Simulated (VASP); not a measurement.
# HfH3F (Pm-3m) in VASP: single point with PBE

Aim: the single point of HfH3F with PBE.

Program: VASP 6.6.1. These are calculated values, not measurements. Logs are shortened: lines on timing, memory, paths and dates and some standing lists are left out, and cuts for length are marked.

## Step 1: The cell of the first run

It takes space group Pm-3m (No. 221, cubic). The conventional cell has a = 3.483 Å, b = 3.483 Å, c = 3.483 Å, α = 90.00°, β = 90.00°, γ = 90.00°. Within 3.3 Å of Hf (site symmetry m-3m) lie 12 H at 2.46 Å and 8 F at 3.02 Å. H (site symmetry 4/mmm) has 2 F at 1.74 Å within 2.3 Å. F (site symmetry m-3m) has 6 H at 1.74 Å within 2.3 Å.

The cell was generated, and may not be a known phase.

## Step 2: Single point, PBE

Input file INCAR:

```
SYSTEM = HfH3F
PREC = Accurate
ENCUT = 600
EDIFF = 1E-6
ISMEAR = 0
SIGMA = 0.1
LREAL = .FALSE.
LASPH = .TRUE.
NELM = 120
ALGO = Normal
ISIF = 2
LWAVE = .FALSE.
LCHARG = .FALSE.
GGA = PE
NBANDS = 18
GGA_COMPAT = .FALSE.
```

Input file KPOINTS:

```
regular mesh
0
G
  12 12 12
  0 0 0
```

Input file POSCAR:

```
HfH3F
1.0
    3.4827189872      0.0000000000      0.0000000000
    0.0000000000      3.4827189872      0.0000000000
    0.0000000000      0.0000000000      3.4827189872
Hf H F
1 3 1
Direct
    0.5000000000      0.5000000000      0.5000000000
    0.5000000000      0.0000000000      0.0000000000
    0.0000000000      0.5000000000      0.0000000000
    0.0000000000      0.0000000000      0.5000000000
    0.0000000000      0.0000000000      0.0000000000
```

Potentials or basis: VASP PAW PBE potentials, release 64 (Hf_pv, H, F).

Started as:

```sh
$ cat potpaw_PBE.64/Hf_pv/POTCAR potpaw_PBE.64/H/POTCAR potpaw_PBE.64/F/POTCAR > POTCAR
$ mpirun -np 1 vasp_std > vasp.out
```

OUTCAR:

```text
SYSTEM = HfH3F
   PREC = Accurate
   ENCUT = 600
   EDIFF = 1E-6
   ISMEAR = 0
   LREAL = .FALSE.
   LASPH = .TRUE.
   NELM = 120
   ISIF = 2
   GGA = PE

 ion  position               nearest neighbor table
   1  0.500  0.500  0.500-
   2  0.500  0.000  0.000-
   3  0.000  0.500  0.000-
   4  0.000  0.000  0.500-
   5  0.000  0.000  0.000-

  LATTYP: Found a simple cubic cell.
 ALAT       =     3.4827189872

  Lattice vectors:

 A1 = (   3.4827189872,   0.0000000000,   0.0000000000)
 A2 = (   0.0000000000,   3.4827189872,   0.0000000000)
 A3 = (   0.0000000000,   0.0000000000,   3.4827189872)

Analysis of symmetry for initial positions (statically):
=====================================================================
 Subroutine PRICEL returns:
 Original cell was already a primitive cell.

 Routine SETGRP: Setting up the symmetry group for a
 simple cubic supercell.

 Subroutine GETGRP returns: Found 48 space group operations
 (whereof 48 operations were pure point group operations)
 out of a pool of 48 trial point group operations.

The static configuration has the point symmetry O_h .

Analysis of symmetry for dynamics (positions and initial velocities):
=====================================================================
 Subroutine PRICEL returns:
 Original cell was already a primitive cell.

 Routine SETGRP: Setting up the symmetry group for a
 simple cubic supercell.

 Subroutine GETGRP returns: Found 48 space group operations
 (whereof 48 operations were pure point group operations)
 out of a pool of 48 trial point group operations.

The dynamic configuration has the point symmetry O_h .

 Subroutine INISYM returns: Found 48 space group operations
 (whereof 48 operations are pure point group operations),
 and found     1 'primitive' translations

----------------------------------------------------------------------------------------

                                     Primitive cell

  volume of cell :      42.2431

  direct lattice vectors                    reciprocal lattice vectors
     3.482718987  0.000000000  0.000000000     0.287131980  0.000000000  0.000000000
     0.000000000  3.482718987  0.000000000     0.000000000  0.287131980  0.000000000
     0.000000000  0.000000000  3.482718987     0.000000000  0.000000000  0.287131980

  length of vectors
     3.482718987  3.482718987  3.482718987     0.287131980  0.287131980  0.287131980

  position of ions in fractional coordinates (direct lattice)
     0.500000000  0.500000000  0.500000000
     0.500000000  0.000000000  0.000000000
     0.000000000  0.500000000  0.000000000
     0.000000000  0.000000000  0.500000000
     0.000000000  0.000000000  0.000000000

  ion indices of the primitive-cell ions
   primitive index   ion index
                 1           1
                 2           2
                 3           3
                 4           4
                 5           5

----------------------------------------------------------------------------------------

 KPOINTS: regular mesh

Automatic generation of k-mesh.
 Grid dimensions read from file:
 generate k-points for:   12   12   12

 Generating k-lattice:

  Cartesian coordinates                     Fractional coordinates (reciprocal lattice)
     0.023927665  0.000000000  0.000000000     0.083333333  0.000000000  0.000000000
     0.000000000  0.023927665  0.000000000     0.000000000  0.083333333  0.000000000
     0.000000000  0.000000000  0.023927665     0.000000000  0.000000000  0.083333333

  Length of vectors
     0.023927665  0.023927665  0.023927665

  Shift w.r.t. Gamma in fractional coordinates (k-lattice)
     0.000000000  0.000000000  0.000000000

 Subroutine IBZKPT returns following result:
 ===========================================

 Found     84 irreducible k-points:

 Following reciprocal coordinates:
            Coordinates               Weight
  0.000000  0.000000  0.000000      1.000000
  0.083333  0.000000  0.000000      6.000000
  0.166667  0.000000  0.000000      6.000000
  0.250000  0.000000  0.000000      6.000000
  0.333333  0.000000  0.000000      6.000000
  0.416667  0.000000  0.000000      6.000000
[... 16 lines left out ...]
  0.333333  0.333333  0.000000     12.000000
  0.416667  0.333333  0.000000     24.000000
 [... further k-points ...]
   k-points           NKPTS =     84   k-points in BZ     NKDIM =     84   number of bands    NBANDS=     18
   number of dos      NEDOS =    301   number of ions     NIONS =      5
   total plane-waves  NPLWV =  21952
   dimension x,y,z NGX =    28 NGY =   28 NGZ =   28
   dimension x,y,z NGXF=    56 NGYF=   56 NGZF=   56
   ions per type =               1   3   1
   NGX,Y,Z   is equivalent  to a cutoff of  13.37, 13.37, 13.37 a.u.
   NGXF,Y,Z  is equivalent  to a cutoff of  26.73, 26.73, 26.73 a.u.
 SYSTEM =  HfH3F
   PREC   = accura    normal or accurate (medium, high low for compatibility)
   ISTART =      0    job   : 0-new  1-cont  2-samecut
   ICHARG =      2    charge: 1-file 2-atom 10-const
   ISPIN  =      1    spin polarized calculation?
   LNONCOLLINEAR =      F non collinear calculations
   LSORBIT =      F    spin-orbit coupling
   LASPH  =      T    aspherical Exc in radial PAW
   ENCUT  =  600.0 eV  44.10 Ry    6.64 a.u.   6.96  6.96  6.96*2*pi/ulx,y,z
   NELM   =    120;   NELMIN=  2; NELMDL= -5     # of ELM steps
   EDIFF  = 0.1E-05   stopping-criterion for ELM
   LREAL  =      F    real-space projection
   EDIFFG = 0.1E-04   stopping-criterion for IOM
   NSW    =      0    number of steps for IOM
   IBRION =     -1    ionic relax: 0-MD 1-quasi-New 2-CG
   NFREE  =      0    steps in history (QN), initial steepest desc. (CG)
   ISIF   =      2    stress and relaxation
   ISYM   =      2    0-nonsym 1-usesym 2-fastsym
   POTIM  = 0.5000    time-step for ionic-motion
   TEBEG  =    0.0;   TEEND  =   0.0 temperature during run
   PSTRESS=    0.0 pullay stress
   NELECT =      20.0000    total number of electrons
   NUPDOWN=      -1.0000    fix difference up-down
   EMIN   =  10.00;   EMAX   =-10.00  energy-range for DOS
   EFERMI =   0.00;   METHOD = LEGACY
   ISMEAR =     0;   SIGMA  =   0.10  broadening in eV -4-tet -1-fermi 0-gaus
   EFERMI_NEDOS =   21; number of points for ismear=-14 and -15
   IALGO  =     38    algorithm
   IMIX   =      4    mixing-type and parameters
     AMIX     =   0.40;   BMIX     =  1.00
     AMIX_MAG =   1.60;   BMIX_MAG =  1.00
  volume/ion in A,a.u.               =       8.45        57.01
  Fermi-wavevector in a.u.,A,eV,Ry     =   1.275948  2.411193 22.150883  1.628044
  Thomas-Fermi vector in A             =   2.408632
   LORBIT       =      0    0 simple, 1 ext, 2 COOP (PROOUT), +10 PAW based schemes
   GGA     = PE    functional components
   LHFCALC =     F    Hartree Fock is set to
   AEXX    =    0.0000 exact exchange contribution
   IVDW    =     0    specifies the selected vdW correction
   LEPSILON=     F    determine dielectric tensor
   LRPA    =     F    only Hartree local field effects (RPA)
 non-spin polarized calculation
 Gauss-broadening in eV      SIGMA  =   0.10
  energy-cutoff  :      600.00
  volume of cell :       42.24
 maximum number of plane-waves:      1434
 NGX is ok and might be reduce to    28
   NGX = 13   NGY = 13   NGZ = 13

 number of electron      20.0000000 magnetization

 Free energy of the ion-electron system (eV)
  ---------------------------------------------------
  ext. energy  EPLUGINS =         0.00000000
  ---------------------------------------------------
  free energy    TOTEN  =       -19.71478562 eV

  energy without entropy =      -19.70449999  energy(sigma->0) =      -19.70964281

 E-fermi :   3.9468     XC(G=0): -10.8927

 val. band max:        3.9392495101   @ k =   0.5000   0.5000   0.2500
 cond. band min:       3.9514880050   @ k =   0.4167   0.4167   0.2500
 fundamental gap:      0.0122384949
 Fermi energy:         3.9468215500

 k-point     1 :       0.0000    0.0000    0.0000
  band No.  band energies     occupation
      1     -27.8672      2.00000
      2     -27.8672      2.00000
      3     -27.8672      2.00000
      4     -20.1126      2.00000
      5      -3.4386      2.00000
      6      -1.5515      2.00000
[... 10 lines left out ...]
     17      12.9166      0.00000
     18      12.9166      0.00000

 k-point     2 :       0.0833    0.0000    0.0000
  band No.  band energies     occupation
      1     -27.8789      2.00000
      2     -27.8662      2.00000
      3     -27.8662      2.00000
      4     -20.1031      2.00000
      5      -3.5354      2.00000
      6      -1.6072      2.00000
[... 10 lines left out ...]
     17      13.0018      0.00000
     18      13.0018      0.00000

 k-point     3 :       0.1667    0.0000    0.0000
  band No.  band energies     occupation
      1     -27.9107      2.00000
      2     -27.8637      2.00000
      3     -27.8637      2.00000
      4     -20.0771      2.00000
      5      -3.8342      2.00000
      6      -1.5650      2.00000
[... 10 lines left out ...]
     17      13.1795      0.00000
     18      13.1795      0.00000

 k-point     4 :       0.2500    0.0000    0.0000
  band No.  band energies     occupation
      1     -27.9538      2.00000
      2     -27.8602      2.00000
      3     -27.8602      2.00000
      4     -20.0414      2.00000
      5      -4.2434      2.00000
      6      -1.5792      2.00000
[... 375 lines left out ...]
      4     -19.9392      2.00000
      5      -4.4605      2.00000
      6      -3.0579      2.00000
[... 10 lines left out ...]
     17      14.4106      0.00000
     18      14.7850      0.00000

 k-point    23 :       0.3333    0.3333    0.0000
  band No.  band energies     occupation
      1     -27.9812      2.00000
      2     -27.9758      2.00000
      3     -27.8467      2.00000
      4     -19.9445      2.00000
      5      -4.0467      2.00000
      6      -3.5196      2.00000
[... 10 lines left out ...]
     17      13.1746      0.00000
     18      15.6149      0.00000

 k-point    24 :       0.4167    0.3333    0.0000
  band No.  band energies     occupation
      1     -28.0078      2.00000
      2     -27.9740      2.00000
      3     -27.8442      2.00000
      4     -19.9295      2.00000
      5      -4.1183      2.00000
      6      -3.5414      2.00000
[... 10 lines left out ...]
     17      13.0886      0.00000
     18      14.5728      0.00000

 [... further k-points ...]

------------------------ aborting loop because EDIFF is reached ----------------------------------------

  FORCE on cell =-STRESS in cart. coord.  units (eV):
  Direction    XX          YY          ZZ          XY          YZ          ZX
  --------------------------------------------------------------------------------------
  -------------------------------------------------------------------------------------
  Total       -0.1931559     -0.1931559     -0.1931559      0.0000000      0.0000000     -0.0000000
  in kB       -7.3259383     -7.3259383     -7.3259383      0.0000000      0.0000000     -0.0000000
  external PRESSURE =      -7.3259383 kB  Pullay stress =       0.0000000 kB

 VOLUME and BASIS-vectors are now :
 -----------------------------------------------------------------------------
  energy-cutoff  :      600.00
  volume of cell :       42.24
      direct lattice vectors                 reciprocal lattice vectors
     3.482718987  0.000000000  0.000000000     0.287131980  0.000000000  0.000000000
     0.000000000  3.482718987  0.000000000     0.000000000  0.287131980  0.000000000
     0.000000000  0.000000000  3.482718987     0.000000000  0.000000000  0.287131980

 POSITION                                       TOTAL-FORCE (eV/Angst)
 -----------------------------------------------------------------------------------
      1.74136      1.74136      1.74136         0.000000      0.000000      0.000000
      1.74136      0.00000      0.00000         0.000000      0.000000      0.000000
      0.00000      1.74136      0.00000         0.000000      0.000000      0.000000
      0.00000      0.00000      1.74136         0.000000      0.000000      0.000000
      0.00000      0.00000      0.00000         0.000000      0.000000      0.000000
 -----------------------------------------------------------------------------------
    total drift:                                0.000000      0.000000      0.000000

  FREE ENERGIE OF THE ION-ELECTRON SYSTEM (eV)
  ---------------------------------------------------
  free  energy   TOTEN  =       -19.7147856215 eV

  energy  without entropy=      -19.7044999904  energy(sigma->0) =      -19.70964281
```

It took 80 s on 1 thread of Intel Xeon (Emerald Rapids), shared host; peak memory 0.22 GiB.

Results:

| Property | Result |
| --- | --- |
| Free energy | -19.7148 eV |
| Pressure | -0.7 GPa |
| Band gap on the k mesh | zero (bands 10 and 11 overlap by 1.75 eV) |

Levels at points of the mesh, in eV from the Fermi level:
| k point | band 8 | band 9 | band 10 | band 11 | band 12 | band 13 |
| --- | --- | --- | --- | --- | --- | --- |
| (0.00, 0.00, 0.00) | -5.50 | -3.56 | -3.56 | 2.87 | 2.87 | 2.87 |
| (0.50, 0.00, 0.00) | -4.13 | -1.37 | -0.93 | -0.93 | 1.79 | 1.79 |
| (0.50, 0.50, 0.00) | -4.15 | -2.05 | 0.83 | 0.83 | 1.27 | 1.27 |
| (0.50, 0.50, 0.50) | -0.32 | -0.32 | -0.32 | 3.16 | 3.16 | 3.16 |

Caveat: spin-orbit coupling is left out, which moves the levels of the heavy elements.
